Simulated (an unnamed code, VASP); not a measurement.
**Cs in VASP and in the unnamed code**

```
CELL_PARAMETERS angstrom
0.00000 5.65624 5.65624
5.65624 0.00000 5.65624
5.65624 5.65624 0.00000
ATOMIC_POSITIONS crystal
Cs 0.00000 0.00000 0.00000
Cs 0.25000 0.25000 0.25000
```

Change from the starting cell: volume scaled by 0.96.

Alike in both runs: task single point; functional PBE; k mesh 11 × 11 × 11; occupations fermi-dirac, width 0.05 eV; no spin polarisation.

```csv
,VASP,unnamed code
version,VASP 6.6.1,unnamed code
potentials or method,"VASP PAW PBE potentials, release 64 (Cs_sv), cutoff 520 eV","all-electron LAPW, scalar-relativistic"
```

|  | VASP | unnamed code | unnamed code less VASP |
| --- | --- | --- | --- |
| pressure (GPa) | 0.0 | 0.0 | 0.00 |

The unnamed code ran all-electron here, and VASP with PAW potentials.

Neither program's run includes spin-orbit coupling.

Run times:

- unnamed code: 14 s of wall time on 1 thread of an Intel Xeon Platinum 8259CL (Skylake/Cascade Lake), started by `dft run input.yaml --threads 1 --pin off --max-ram 2048MiB --backend cpu --events-out ev --progress --plain --runs-dir out`.

Each time is that of a single run on a shared host, so it is rough. A run may also have computed things that aren't shown. The unnamed code was a development build. These times show the scale of the cost.
